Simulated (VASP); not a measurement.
Set up this calculation in VASP 6.6.1, as the native input.

```yaml
Task: relaxation of the atoms
Functional: revPBE
Potentials_or_basis: VASP PAW PBE potentials, release 64 (F)
Cutoff: 520 eV
k_mesh: 1 × 1 × 1
Occupations: fermi-dirac, width 0.01 eV
Spin: no spin polarisation
Dipole_correction: no
Further_INCAR_settings: ALGO = Normal; EDIFF = 1e-06; IBRION = 2; EDIFFG = -0.01; NSW = 80
```

The structure of F2 lies in POSCAR:

```
F
1.0
   12.0000000000      0.0000000000      0.0000000000
    0.0000000000     12.3000000000      0.0000000000
    0.0000000000      0.0000000000     12.6000000000
F
2
Direct
    0.5000000000      0.5000000000      0.4436507937
    0.5000000000      0.5000000000      0.5563492063
```

One way to write it, as run:

INCAR

```
ALGO = Normal
EDIFF = 1E-6
EDIFFG = -0.01
ENCUT = 520
GGA = RE
IBRION = 2
ISIF = 2
ISMEAR = -1
LASPH = True
LCHARG = False
LREAL = False
LWAVE = False
NELM = 100
NSW = 80
PREC = Accurate
SIGMA = 0.01
```

KPOINTS

```
k-points
0
Gamma
  1 1 1
```

Potentials or basis: VASP PAW PBE potentials, release 64 (F).

Run with:

```console
$ cat potpaw_PBE.64/F/POTCAR > POTCAR
$ mpirun -np 1 vasp_gam > vasp.out
```

Results of the run:

| Quantity | Value |
| --- | --- |
| Energy gained by relaxing | 1.1 meV/atom |
| Ionic steps | 3 |
| Gap between the frontier levels | 3.39 eV |

Wall time 4.2 min on 1 thread of Intel Xeon 6975P-C, on a shared host, peak memory 1.5 GiB.
